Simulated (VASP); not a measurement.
Write the native input for VASP 6.6.1 that does the following.

```yaml
Task: single point
Functional: PBE
Potentials_or_basis: VASP PAW PBE potentials, release 64 (B, As)
Cutoff: 520 eV
k_mesh: 4 × 4 × 4
Occupations: gaussian, width 0.1 eV
Spin: no spin polarisation
Dipole_correction: no
Further_INCAR_settings: ALGO = Normal; EDIFF = 1e-07; NBANDS = 26
```

The structure of BAs lies in POSCAR:

```
BAs
1.0
   -3.1895333195      3.1895333195      2.7856186197
    3.1895333195     -3.1895333195      2.7856186197
    3.1895333195      3.1895333195     -2.7856186197
B As
4 4
Direct
    0.7500000000      0.2500000000      0.5000000000
    0.2500000000      0.7500000000      0.5000000000
    0.2500000000      0.2500000000      0.0000000000
    0.7500000000      0.7500000000      0.0000000000
    0.6790000000      0.1790000000      0.8580000000
    0.1790000000      0.3210000000      0.5000000000
    0.3210000000      0.8210000000      0.1420000000
    0.8210000000      0.6790000000      0.5000000000
```

These files were run (other wordings do the same):

INCAR

```
  ALGO = Normal
  EDIFF = 1E-7
  ENCUT = 520
  GGA = PE
  ISIF = 2
  ISMEAR = 0
  LASPH = True
  LCHARG = True
  LELF = True
  LREAL = False
  LVHAR = True
  LWAVE = False
  NBANDS = 26
  NELM = 60
  PREC = Accurate
  SIGMA = 0.1
```

KPOINTS

```
k-points
0
Gamma
  4 4 4
```

Potentials or basis: VASP PAW PBE potentials, release 64 (B, As).

Launch:

```console
$ cat potpaw_PBE.64/B/POTCAR potpaw_PBE.64/As/POTCAR > POTCAR
$ mpirun -np 1 vasp_std > vasp.out
```

It gave:

| Item | Value |
| --- | --- |
| Pressure | -2.5 GPa |
| Largest force | 0.423 eV/Å |
| Band gap on the k mesh | zero (bands 16 and 17 overlap by 0.48 eV) |

Caveat: the k points lie up to 0.37 Å⁻¹ apart; semilocal functionals underestimate gaps, and a narrow one can read as zero.

Run time: 31 s on 1 thread of AMD EPYC 9R45 96-Core Processor (Zen 5) (shared host), peak memory 0.21 GiB.
